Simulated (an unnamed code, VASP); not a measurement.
# Two plane-wave programs on Ca

```
CELL_PARAMETERS angstrom
0.00000 2.78350 2.78350
2.78350 0.00000 2.78350
2.78350 2.78350 0.00000
ATOMIC_POSITIONS crystal
Ca 0.00000 0.00000 0.00000
```

Alike in both runs: task single point; functional r2SCAN; k mesh 16 × 16 × 16; occupations fermi-dirac, width 0.1 eV; no spin polarisation.

|  | VASP | unnamed code |
| --- | --- | --- |
| version | VASP 6.6.1 | unnamed code |
| potentials or method | VASP PAW PBE potentials, release 64 (Ca_sv) | plane waves (500 eV) with PAW, scalar-relativistic |
| plane-wave cutoff (eV) | 520 | 500 |
| valence electrons in the cell | 10 | 10 |

```csv
,VASP,unnamed code,unnamed code less VASP
pressure (GPa),0.1,0.0,-0.05
```

VASP's potentials were made for PBE, not for r2SCAN.

Cost of the runs:

- unnamed code: 3.7 s of wall time on 2 threads of an Arm Neoverse V1, started by `dft run input.yaml --threads 2 --pin off --max-ram 5120MiB --backend cpu --events-out ev --progress --plain --runs-dir out`.

Each run was timed once on a host shared with other jobs, which can slow it. A run may also have computed things that aren't shown. The unnamed code was a development build. These times show the scale of the cost.
